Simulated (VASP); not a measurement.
Si: electric field gradients with PBE

The system is Si.

```
Si
1.0
     2.56572    0.00000    0.00000
     0.00000    2.56572    0.00000
     0.00000    0.00000    2.56572
Si
1
Direct
  0.00000 0.00000 0.00000
```

This cell differs from its parent crystal: volume scaled by 1.04.

| Quantity | Value |
| --- | --- |
| Program | VASP 6.6.1 |
| Task | electric field gradients |
| Functional | PBE |
| Potentials or basis | VASP PAW PBE potentials, release 64 (Si) |
| Cutoff | 520 eV |
| k mesh | 14 × 14 × 14 |
| Occupations | fermi-dirac, width 0.03 eV |
| Spin | no spin polarisation |
| Dipole correction | no |
| Further INCAR settings | ALGO = Normal; EDIFF = 1e-08; NBANDS = 8 |

* Pressure: -3.7 GPa
* Band gap on the k mesh: zero (band 2 reaches 15.17 eV, above the bottom of band 3 at 5.01 eV)

Levels at points of the mesh, in eV from the Fermi level:
```csv
k point,band 1,band 2,band 3,band 4,band 5
"(0.00, 0.00, 0.00)",-12.85,7.41,7.41,7.41,7.43
"(0.50, 0.00, 0.00)",-8.46,-6.25,9.96,10.60,10.60
"(0.50, 0.50, 0.00)",-3.58,-2.76,-2.76,1.68,13.66
"(0.50, 0.50, 0.50)",0.51,0.51,0.51,2.98,5.20
```

Run time: 7.4 s on 1 thread of Intel Xeon 6975P-C (shared host), peak memory 0.12 GiB.

Caveat: without QUAD_EFG the Cq values of the log hold for a quadrupole moment of 1 mb, not for the nuclei.
